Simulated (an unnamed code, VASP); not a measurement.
**Two plane-wave programs on MgSe**

```xyz
2
Lattice="5.1773 0.0000 0.0000 -2.5887 4.4837 0.0000 0.0000 0.0000 4.6645" Properties=species:S:1:pos:R:3 pbc="T T T"
Mg    0.0000    0.0000    2.3323
Se    0.0000    0.0000    0.0000
```

Alike in both runs: functional PBE; k mesh 4 × 4 × 4; occupations gaussian, width 0.15 eV; no spin polarisation.

The unnamed code relaxed the structure, and its values are those at the end. VASP's run is a single point on that final structure, the one shown.

```csv
,VASP,unnamed code
version,VASP 6.6.1,unnamed code
potentials or method,"VASP PAW PBE potentials, release 64 (Mg, Se), cutoff 600 eV","scalar-relativistic, plane waves, PAW"
valence electrons in the cell,8,26
```

```tsv
	VASP	unnamed code	unnamed code less VASP
gap on the k mesh at the Fermi level (eV)	1.08	1.09	+0.006
least direct gap on the mesh (eV)	1.35	1.35	+0.005
pressure (GPa)	0.3	0.3	0.00
```

With one functional, cell and mesh, what is left measures potentials, basis and numerics. VASP's potentials hold 8 valence electrons a cell and the unnamed code's 26, so a difference there can come from the potentials and not from the codes.

Time and hardware:

- unnamed code: 6.2 s of wall time on 1 thread of an AMD EPYC 9R45 (Zen 5), started by `dft run input.yaml --threads 1 --pin off --max-ram 2560MiB --backend cpu --events-out ev --progress --plain --runs-dir out`.

Each run was timed once on a shared host, so it is rough. The unnamed code's time covers its whole relaxation, of 12 steps. The unnamed code was a development build. These times show the scale of the cost.
